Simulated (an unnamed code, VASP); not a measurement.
## One calculation of Ba2TaS4, two programs

File INCAR:

```
ALGO = Normal
EDIFF = 1E-7
EDIFFG = -0.04
ENCUT = 600
GGA = PE
IBRION = 2
ISIF = 3
ISMEAR = 0
LASPH = True
LCHARG = False
LREAL = False
LWAVE = False
NELM = 100
NSW = 90
PREC = Accurate
SIGMA = 0.1
```

KPOINTS

```
k-points
0
Gamma
  6 6 2
```

The input POSCAR:

```
Ba2TaS4
1.0
    5.2984484700      0.0000000000      0.0000000000
   -2.6492242300      4.5885909700      0.0000000000
    0.0000000000      0.0000000000      8.7619060400
Ba Ta S
2 1 4
Direct
    0.0000000000      0.0000000000      0.7790749100
    0.0000000000      0.0000000000      0.2209250900
    0.0000000000      0.0000000000      0.5000000000
    0.5000000000      0.0000000000      0.5000000000
    0.0000000000      0.5000000000      0.5000000000
    0.5000000000      0.5000000000      0.5000000000
    0.0000000000      0.0000000000      0.0000000000
```

Input for the unnamed code:

```yaml
crystal:
  lattice:
    - [5.29844847, 0.0, 0.0]
    - [-2.64922423, 4.58859097, 0.0]
    - [0.0, 0.0, 8.76190604]
  atoms:
    - { symbol: Ba, position: [0.0, 0.0, 0.77907491] }
    - { symbol: Ba, position: [0.0, 0.0, 0.22092509] }
    - { symbol: Ta, position: [0.0, 0.0, 0.5] }
    - { symbol: S, position: [0.5, 0.0, 0.5] }
    - { symbol: S, position: [0.0, 0.5, 0.5] }
    - { symbol: S, position: [0.5, 0.5, 0.5] }
    - { symbol: S, position: [0.0, 0.0, 0.0] }
basis:
  ecutwfc: 420
kpoints:
  mp_grid: { grid: [6, 6, 2] }
hamiltonian:
  xc: pbe
scf:
  occupations: { method: gaussian, width: 0.1 }
  lower_state_search: "off"
output:
  forces: true
  stress: true
  eigenvalues: true
relax:
  adjacent_minimum: "off"
  f_tol: 0.04
  max_steps: 70
  cell: { stress_tol: 0.4 }
```

Alike in both runs: task relaxation of cell and atoms; functional PBE; k mesh 6 × 6 × 2; occupations gaussian, width 0.1 eV; no spin polarisation.

```csv
,VASP,unnamed code
version,VASP 6.6.1,unnamed code
potentials or method,"VASP PAW PBE potentials, release 64 (Ba_sv, Ta_pv, S), cutoff 600 eV","scalar-relativistic, plane waves, PAW"
valence electrons in the cell,55,57
```

VASP gave:

- gap on the k mesh at the Fermi level, each at its own relaxed structure (eV): none
- relaxed volume (Å³/atom): 41.65
- relaxed length of the cell vector where the two differ most in proportion (Å): 12.571

**Question.** Estimate the unnamed code's values.

**Answer.** gap on the k mesh at the Fermi level, each at its own relaxed structure (eV): none; relaxed volume (Å³/atom): 41.67; relaxed length of the cell vector where the two differ most in proportion (Å): 12.539.

A gap of «none» marks a metal or a gap that the smearing closes. VASP's potentials hold 55 valence electrons a cell and the unnamed code's 57, so a difference there can come from the potentials and not from the codes.

Spin-orbit coupling is off throughout. Noted on VASP's run: the volume moved by over 15 %.

Time and hardware:

- unnamed code: 125 s of wall time on 1 thread of an Intel Xeon at 2.8 GHz (Skylake/Cascade Lake), started by `dft run input.yaml --threads 1 --pin off --max-ram 2560MiB --backend cpu --events-out ev --progress --plain --runs-dir out`.

Each time is that of a single run on a host shared with other jobs, which can slow it. The unnamed code's time covers its whole relaxation, of 18 steps. The unnamed code was a development build. These times show the scale of the cost.
